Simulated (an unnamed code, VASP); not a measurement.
## One calculation of RbCl, two programs

INCAR

```
PREC     = Accurate       # precision mode
ENCUT    = 500            # plane-wave cutoff, eV
EDIFF    = 1E-6           # SCF threshold, eV
ISMEAR   = 0              # smearing method
SIGMA    = 0.01           # smearing width, eV
LREAL    = F              # projectors in reciprocal space
LASPH    = T              # aspherical terms in the spheres
NELM     = 120            # most SCF steps
ALGO     = Normal         # electronic algorithm
ISIF     = 2              # what is computed and relaxed
LWAVE    = F              # write WAVECAR
LCHARG   = F              # write CHGCAR
GGA      = CA             # functional
NBANDS   = 15             # bands
GGA_COMPAT= F
```

File KPOINTS:

```
Automatic mesh
0
Gamma
  4 4 4
```

The input POSCAR:

```
RbCl
1.0
    0.0000000000      3.3057264139      3.3057264139
    3.3057264139      0.0000000000      3.3057264139
    3.3057264139      3.3057264139      0.0000000000
Rb Cl
1 1
Direct
    0.0000000000      0.0000000000      0.0000000000
    0.5000000000      0.5000000000      0.5000000000
```

Input for the unnamed code:

```yaml
crystal:
  lattice:
    - [0.0, 3.3057264139, 3.3057264139]
    - [3.3057264139, 0.0, 3.3057264139]
    - [3.3057264139, 3.3057264139, 0.0]
  atoms:
    - { symbol: Rb, position: [0.0, 0.0, 0.0] }
    - { symbol: Cl, position: [0.5, 0.5, 0.5] }
kpoints:
  mp_grid: { grid: [4, 4, 4] }
hamiltonian:
  xc: lda
scf:
  occupations: { method: fixed }
output:
  optics:
    e_range: [2, 6]
    de: 0.1
    sigma: 0.25
    scissors: 0
    scheme: fermi_dirac
    bands: scf
    kdotp_interpolation: "off"
  write_density: true
  write_potential: true
  elf: true
  volumetric_format: npy
```

Alike in both runs: task single point; functional LDA; k mesh 4 × 4 × 4; no spin polarisation.

```csv
,VASP,unnamed code
version,VASP 6.6.1,unnamed code
potentials or method,"VASP PAW LDA potentials, release 64 (Rb_sv, Cl)","plane waves, PAW"
plane-wave cutoff (eV),500,420
occupations,"gaussian, width 0.01 eV",fixed
valence electrons in the cell,16,16
```

The unnamed code gave:

| Item | Value |
| --- | --- |
| gap on the k mesh at the Fermi level (eV) | 4.51 |

What did VASP give for the same quantities?

gap on the k mesh at the Fermi level (eV): 4.52.

LDA's correlation is that of Perdew and Zunger in VASP and of Perdew and Wang (1992) in the unnamed code.

Run times:

- unnamed code: 0.66 s of wall time on 4 threads of an Arm Neoverse V1, started by `dft run input.yaml --threads 4 --pin off --max-ram 3686MiB --backend cpu --events-out ev --progress --plain --runs-dir out`.

Each run was timed once on a host shared with other jobs, which can slow it. A time includes anything else that the run computed. The unnamed code was a development build.
